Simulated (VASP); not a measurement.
A run of VASP 6.6.1:

INCAR

```
SYSTEM = GaMo
ALGO = Normal
EDIFF = 1E-6
EDIFFG = -0.08
ENCUT = 600
GGA = PE
IBRION = 2
ISIF = 3
ISMEAR = 0
LASPH = .True.
LCHARG = .False.
LREAL = .False.
LWAVE = .False.
NELM = 60
NSW = 36
PREC = Accurate
SIGMA = 0.2
```

The input KPOINTS:

```
k-points
0
Gamma
  6 6 6
  0 0 0
```

The input POSCAR:

```
GaMo
1.0
    2.2827040200      1.3179197800      2.2059124300
   -2.2827040200      1.3179197800      2.2059124300
    0.0000000000     -2.6358395600      2.2059124300
Ga Mo
1 1
Direct
    0.0000000000      0.0000000000      0.0000000000
    0.5000000000      0.5000000000      0.5000000000
```

Potentials or basis: VASP PAW PBE potentials, release 64 (Ga_d, Mo_sv).

Run with:

```console
$ cat potpaw_PBE.64/Ga_d/POTCAR potpaw_PBE.64/Mo_sv/POTCAR > POTCAR
$ mpirun -np 1 vasp_std > vasp.out
```

Hardware: 1 thread of AMD EPYC 7R13 Processor (Zen 3), with other jobs on the host.

Q: Estimate the wall time of this run.

A: Wall time 3 min on 1 thread of AMD EPYC 7R13 Processor (Zen 3), on a shared host, peak memory 0.15 GiB. Counts: scf iterations 92, k points 32, ion steps 11.
